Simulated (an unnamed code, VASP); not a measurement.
Two plane-wave programs on ZrCo3B2

```xyz
6
Lattice="4.8166 0.0000 0.0000 -2.4083 4.1713 0.0000 0.0000 0.0000 3.0299" Properties=species:S:1:pos:R:3 pbc="T T T"
Zr    0.0000    0.0000    0.0000
Co    2.4083    0.0000    1.5150
Co    1.2041    2.0856    1.5150
Co   -1.2041    2.0856    1.5150
B     0.0000    2.7808    0.0000
B     2.4083    1.3904    0.0000
```

Alike in both runs: functional r2SCAN; k mesh 12 × 12 × 12; occupations gaussian, width 0.1 eV; collinear spin.

The unnamed code relaxed the structure, and its values are those at the end. VASP's run is a single point on that final structure, the one shown.

|  | VASP | unnamed code |
| --- | --- | --- |
| version | VASP 6.6.1 | unnamed code |
| potentials or method | VASP PAW PBE potentials, release 64 (Zr_sv, Co, B) | scalar-relativistic, plane waves, PAW |
| plane-wave cutoff (eV) | 520 | 500 |
| valence electrons in the cell | 45 | 69 |

|  | VASP | unnamed code | unnamed code less VASP |
| --- | --- | --- | --- |
| gap on the k mesh at the Fermi level (eV) | none | none | - |
| pressure (GPa) | 0.0 | 0.0 | -0.02 |
| net moment per atom (μB) | 0.00 | 0.00 | 0.000 |

VASP's potentials were made for PBE, not for r2SCAN. A gap of «none» marks a metal or a gap that the smearing closes. VASP's potentials hold 45 valence electrons a cell and the unnamed code's 69, so a difference there can come from the potentials and not from the codes. The unnamed code's warnings: seeded moment not kept.

Run times:

- unnamed code: 15 min of wall time on 1 thread of an Arm Neoverse V1, started by `dft run input.yaml --threads 1 --pin off --max-ram 2560MiB --backend cpu --events-out ev --progress --plain --runs-dir out`.

Each run was timed once on a host shared with other jobs, which can slow it. The unnamed code's time covers its whole relaxation, of 6 steps. The unnamed code was a development build. These times show the scale of the cost.
